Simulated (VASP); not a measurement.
Input of a VASP 6.6.1 run:

Contents of INCAR:

```
SYSTEM = FeSi
ALGO = Normal
EDIFF = 1E-7
EDIFFG = -0.04
ENCUT = 600
GGA = PE
GGA_COMPAT = .FALSE.
IBRION = 2
ISIF = 3
ISMEAR = 0
LASPH = .TRUE.
LCHARG = .FALSE.
LREAL = .FALSE.
LWAVE = .FALSE.
NELM = 120
NELMIN = 4
NSW = 60
PREC = Accurate
SIGMA = 0.1
```

Contents of KPOINTS:

```
k-points
0
G
  4 4 4
  0 0 0
```

Contents of POSCAR:

```
FeSi
1.0
    4.4022100000      0.0000000000      0.0000000000
    0.0000000000      4.4022100000      0.0000000000
    0.0000000000      0.0000000000      4.4022100000
Fe Si
4 4
Direct
    0.8630880000      0.6369120000      0.3630880000
    0.6369120000      0.3630880000      0.8630880000
    0.3630880000      0.8630880000      0.6369120000
    0.1369120000      0.1369120000      0.1369120000
    0.1586980000      0.3413020000      0.6586980000
    0.3413020000      0.6586980000      0.1586980000
    0.6586980000      0.1586980000      0.3413020000
    0.8413020000      0.8413020000      0.8413020000
```

Potentials or basis: VASP PAW PBE potentials, release 64 (Fe, Si).

Run with:

```sh
$ cat potpaw_PBE.64/Fe/POTCAR potpaw_PBE.64/Si/POTCAR > POTCAR
$ mpirun -np 1 vasp_std > vasp.out
```

(1) Estimate the relaxed volume.

(2) What does it give for the band gap on the k mesh?

(3) What does it give for the space group after relaxing (to 0.1 Å)?

Results:

(1) 10.99 Å³/atom.

(2) 0.17 eV (least direct gap 0.20 eV).

(3) P2_13 (No. 198).

Cost: the PBE cell relaxation behind this (8 atoms in its input) took 2.7 min (wall time) on one MPI rank of Intel Xeon (Emerald Rapids). The host was shared with other jobs, which can slow a run.
